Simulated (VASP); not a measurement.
Write the native input for VASP 6.6.1 that does the following.

```yaml
Task: single point
Functional: PBEsol
Potentials_or_basis: VASP PAW PBE potentials, release 64 (Eu, S)
Cutoff: 600 eV
k_mesh: 6 × 6 × 6
Occupations: gaussian, width 0.05 eV
Spin: collinear spin, antiferromagnetic start
Starting_moments: "[6.87, -6.87, 0.02, -0.02] μB"
Hubbard_terms: Eu f U = 8.0 eV
Dipole_correction: no
Further_INCAR_settings: ALGO = Normal; EDIFF = 1e-06; NBANDS = 35
```

The structure of EuS lies in POSCAR:

```
EuS
1.0
    0.0000000000      2.9785018700      2.9785018700
    5.9570037400      2.9785018700      2.9785018700
    5.9570037400      5.9570037400      0.0000000000
Eu S
2 2
Direct
    0.5000000000      0.5000000000      0.0000000000
    0.5000000000      0.5000000000      0.5000000000
    0.0000000000      0.0000000000      0.0000000000
    0.0000000000      0.0000000000      0.5000000000
```

The input as run:

INCAR

```
PREC = Accurate ; ENCUT = 600
EDIFF = 1E-6 ; ISMEAR = 0
SIGMA = 0.05 ; LREAL = F
LASPH = T ; NELM = 200
ALGO = Normal ; ISIF = 2
LWAVE = F ; LCHARG = F
ISPIN = 2 ; MAGMOM = 6.87 -6.87 0.02 -0.02
LORBIT = 11 ; LMAXMIX = 6
LDAU = T ; LDAUTYPE = 2
LDAUL = 3 -1 ; LDAUU = 8 0
LDAUJ = 0 0 ; LDAUPRINT = 1
GGA = PS ; NBANDS = 35
GGA_COMPAT = F
```

KPOINTS

```
Automatic mesh
0
Gamma
  6 6 6
```

Potentials or basis: VASP PAW PBE potentials, release 64 (Eu, S).

Command:

```sh
$ cat potpaw_PBE.64/Eu/POTCAR potpaw_PBE.64/S/POTCAR > POTCAR
$ mpirun -np 1 vasp_std > vasp.out
```

It gave:

```json
{
  "Pressure": "-1.1 GPa",
  "Band gap on the k mesh": "1.19 eV",
  "Net moment": "0.00 μB per cell",
  "Site moments": "Eu +6.75, -6.75; S +0.02, -0.02 μB",
  "Valence electrons inside the program's atomic spheres": "Eu 14.88; S 3.74"
}
```

Caveat: the antiferromagnetic order is the one typed at the start, and another may lie lower; the PAW data sets were made with another functional, which shifts forces and pressure a little; spin-orbit coupling is left out, which moves the levels of the heavy elements.

It took 24 min on 1 thread of Oxide Virtual Turin-like Processor (shared host), peak memory 0.64 GiB.
